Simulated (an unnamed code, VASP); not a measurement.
# One calculation of Si, two programs

```
CELL_PARAMETERS angstrom
3.89200 0.00000 0.00000
-1.94600 3.37057 0.00000
0.00000 0.00000 28.00000
ATOMIC_POSITIONS crystal
Si 0.33333 0.66667 0.51020
Si 0.66667 0.33333 0.48980
```

Alike in both runs: task single point; functional LDA; k mesh 15 × 15 × 1; occupations gaussian, width 0.1 eV; no spin polarisation.

|  | VASP | unnamed code |
| --- | --- | --- |
| version | VASP 6.6.1 | unnamed code |
| potentials or method | VASP PAW LDA potentials, release 64 (Si) | scalar-relativistic, plane waves, PAW |
| plane-wave cutoff (eV) | 520 | 420 |
| valence electrons in the cell | 8 | 8 |

```csv
,VASP,unnamed code,unnamed code less VASP
gap on the k mesh at the Fermi level (eV),none,none,-
rms of the force components (eV/Å),0.257,0.256,-0.0015
```

The unnamed code warns that its potentials were made for another functional, while VASP's fit it. LDA's correlation is that of Perdew and Zunger in VASP and of Perdew and Wang (1992) in the unnamed code. Atom by atom the forces differ by 0.002 eV/Å (rms over components). A gap of «none» marks a metal or a gap that the smearing closes. The unnamed code's warnings: xc potential rough in thin density.

Run times:

- unnamed code: 8.6 s of wall time on 1 thread of an Arm Neoverse V1, started by `dft run input.yaml --threads 1 --pin off --max-ram 3072MiB --backend cpu --events-out ev --progress --plain --runs-dir out`.

Each time is that of a single run on a host shared with other jobs, which can slow it. A time includes anything else that the run computed. The unnamed code was a development build.
